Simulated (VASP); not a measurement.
Here is a VASP 6.6.1 calculation.

Contents of POSCAR:

```
AlP
1.0
    3.8496382749      0.0000000000      0.0000000000
   -1.9248191374      3.3338845414      0.0000000000
    1.9248191374      1.1112948471      3.1869613873
P Al
1 1
Direct
    0.0000000000      0.5000000000      0.5000000000
    0.5000000000      0.2500000000      0.2500000000
```

The input INCAR.step1:

```
SYSTEM = AlP
PREC     = Accurate       ! precision mode
ENCUT    = 550            ! plane-wave cutoff, eV
ISMEAR   = 0              ! smearing method
SIGMA    = 0.02           ! smearing width, eV
LREAL    = .False.        ! projectors in reciprocal space
LASPH    = .True.         ! aspherical terms in the spheres
NELM     = 120            ! most SCF steps
NBANDS   = 11             ! bands
GGA      = PE             ! functional
ALGO     = Normal         ! electronic algorithm
EDIFF    = 1E-5           ! SCF threshold, eV
LWAVE    = .True.         ! write WAVECAR
LCHARG   = .False.        ! write CHGCAR
ISYM     = 0            
GGA_COMPAT= .False.
```

Contents of INCAR.step2:

```
SYSTEM = AlP
PREC     = Accurate       ! precision mode
ENCUT    = 550            ! plane-wave cutoff, eV
EDIFF    = 1E-6           ! SCF threshold, eV
ISMEAR   = 0              ! smearing method
SIGMA    = 0.02           ! smearing width, eV
LREAL    = .False.        ! projectors in reciprocal space
LASPH    = .True.         ! aspherical terms in the spheres
NELM     = 120            ! most SCF steps
ALGO     = Normal         ! electronic algorithm
ISIF     = 2              ! what is computed and relaxed
LWAVE    = .False.        ! write WAVECAR
LCHARG   = .True.         ! write CHGCAR
METAGGA  = R2SCAN         ! meta-GGA
LMIXTAU  = .True.       
LELF     = .True.         ! ELF
LVHAR    = .True.       
NBANDS   = 11             ! bands
ISTART   = 1            
ISYM     = 0            
GGA_COMPAT= .False.
```

The input KPOINTS:

```
regular mesh
0
Gamma
  9 9 8
  0 0 0
```

Potentials or basis: VASP PAW PBE potentials, release 64 (P, Al).

The run is started by

```bash
$ cat potpaw_PBE.64/P/POTCAR potpaw_PBE.64/Al/POTCAR > POTCAR
$ cp INCAR.step1 INCAR
$ mpirun -np 1 vasp_std > vasp.out
$ cp INCAR.step2 INCAR
$ mpirun -np 1 vasp_std > vasp.out
```

Estimate the band gap on the k mesh.

1.98 eV, indirect (least direct gap 3.91 eV).

What does it give for the largest force?

0.124 eV/Å.

Predict the pressure.

0.2 GPa.

Stress tensor (GPa, compression positive):
```
 1.02  0.00  0.00
 0.00  1.02  0.00
 0.00  0.00 -1.51
```

Caveat: the PAW data sets were made with another functional, which shifts forces and pressure a little. A k mesh can miss the band edges.

The r2SCAN single point behind this (2 atoms in its input) took 6.4 min on one MPI rank of Intel Xeon Platinum 8488C (Sapphire Rapids). The host was shared with other jobs.
